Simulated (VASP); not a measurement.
Wanted: the native input for a VASP 6.6.1 run.

- Task: relaxation of the atoms
- Functional: PBE
- Dispersion: D3(BJ)
- Potentials or basis: VASP PAW PBE potentials, release 64 (B, P)
- Cutoff: 450 eV
- k mesh: 12 × 12 × 1
- Occupations: gaussian, width 0.02 eV
- Spin: no spin polarisation
- Dipole correction: yes
- Further INCAR settings: ALGO = Normal; EDIFF = 1e-07; NELMDL = -8; IBRION = 2; EDIFFG = -0.01; NSW = 60

The structure of BP lies in POSCAR:

```
BP
1.0
    3.2701026708      0.0000000000      0.0000000000
   -1.6350513354      2.8319919859      0.0000000000
    0.0000000000      0.0000000000     28.0000000000
B P
1 1
Direct
    0.3333333333      0.6666666667      0.5000000000
    0.6666666667      0.3333333333      0.5000000000
```

This cell differs from its parent crystal: biaxial strain +0.020.

These files were run (other wordings do the same):

INCAR

```
SYSTEM = BP
PREC     = Accurate       ! precision mode
ENCUT    = 450            ! plane-wave cutoff, eV
EDIFF    = 1E-7           ! SCF threshold, eV
ISMEAR   = 0              ! smearing method
SIGMA    = 0.02           ! smearing width, eV
LREAL    = .FALSE.        ! projectors in reciprocal space
LASPH    = .TRUE.         ! aspherical terms in the spheres
NELM     = 120            ! most SCF steps
ALGO     = Normal         ! electronic algorithm
ISIF     = 2              ! what is computed and relaxed
LWAVE    = .FALSE.        ! write WAVECAR
LCHARG   = .FALSE.        ! write CHGCAR
LDIPOL   = .TRUE.       
IDIPOL   = 3            
DIPOL    = 0.5 0.5 0.500
GGA      = PE             ! functional
IVDW     = 12             ! dispersion correction
IBRION   = 2              ! ionic algorithm
NSW      = 60             ! ionic steps
EDIFFG   = -0.01          ! ionic threshold
GGA_COMPAT= .FALSE.      
NELMIN   = 4            
NELMDL   = -8
```

KPOINTS

```
Automatic mesh
0
G
  12 12 1
  0 0 0
```

Potentials or basis: VASP PAW PBE potentials, release 64 (B, P).

Launch:

```sh
$ cat potpaw_PBE.64/B/POTCAR potpaw_PBE.64/P/POTCAR > POTCAR
$ mpirun -np 1 vasp_std > vasp.out
```

It gave:

```
Band gap on the k mesh     : 0.96 eV
Dispersion energy per atom : -0.123 eV
```

Caveat: the cell differs from its parent crystal (biaxial strain +0.020).

It took 78 s on 1 thread of Oxide Virtual Turin-like Processor, with other jobs on the host, peak memory 0.3 GiB.
